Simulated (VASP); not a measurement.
Here is a VASP 6.6.1 calculation.

File INCAR:

```
ALGO = Normal
EDIFF = 1E-7
EDIFFG = -0.02
ENCUT = 600
GGA = CA
GGA_COMPAT = False
IBRION = 2
ISIF = 3
ISMEAR = 0
LASPH = True
LCHARG = False
LREAL = False
LWAVE = False
NELM = 120
NELMIN = 4
NSW = 80
PREC = Accurate
SIGMA = 0.01
```

File KPOINTS:

```
k-points
0
Gamma
  6 6 6
```

POSCAR

```
CaF2
1.0
    0.0000000000      2.7310000000      2.7310000000
    2.7310000000      0.0000000000      2.7310000000
    2.7310000000      2.7310000000      0.0000000000
Ca F
1 2
Direct
    0.0000000000      0.0000000000      0.0000000000
    0.2500000000      0.2500000000      0.2500000000
    0.7500000000      0.7500000000      0.7500000000
```

Potentials or basis: VASP PAW LDA potentials, release 64 (Ca_sv, F).

Launch:

```sh
$ cat potpaw_LDA.64/Ca_sv/POTCAR potpaw_LDA.64/F/POTCAR > POTCAR
$ mpirun -np 1 vasp_std > vasp.out
```

Question: What does it give for the space group after relaxing (to 0.1 Å)?

Answer: Fm-3m (No. 225).

Question: Predict the relaxed volume.

Answer: 12.64 Å³/atom.

Question: What does it give for the relaxed cell?

Answer: a = 3.771 Å, b = 3.771 Å, c = 3.771 Å, α = 60.00°, β = 60.00°, γ = 60.00°.

Final structure:
```cif
data_structure
_symmetry_space_group_name_H-M 'P 1'
_symmetry_Int_Tables_number 1
_cell_length_a 3.7707
_cell_length_b 3.7707
_cell_length_c 3.7707
_cell_angle_alpha 60.000
_cell_angle_beta 60.000
_cell_angle_gamma 60.000
_cell_volume 37.91
loop_
_atom_site_label
_atom_site_type_symbol
_atom_site_fract_x
_atom_site_fract_y
_atom_site_fract_z
_atom_site_occupancy
Ca1 Ca 0.00000 0.00000 0.00000 1
F1 F 0.25000 0.25000 0.25000 1
F2 F 0.75000 0.75000 0.75000 1
```

LDA usually gives volumes a few per cent too small. Zero-point motion and thermal expansion aren't in these numbers.

Cost: the LDA cell relaxation behind this (3 atoms in its input) took 29 s (wall time) on one MPI rank of AMD EPYC 7R43 (Zen 3). The host was shared, so the time is rough.
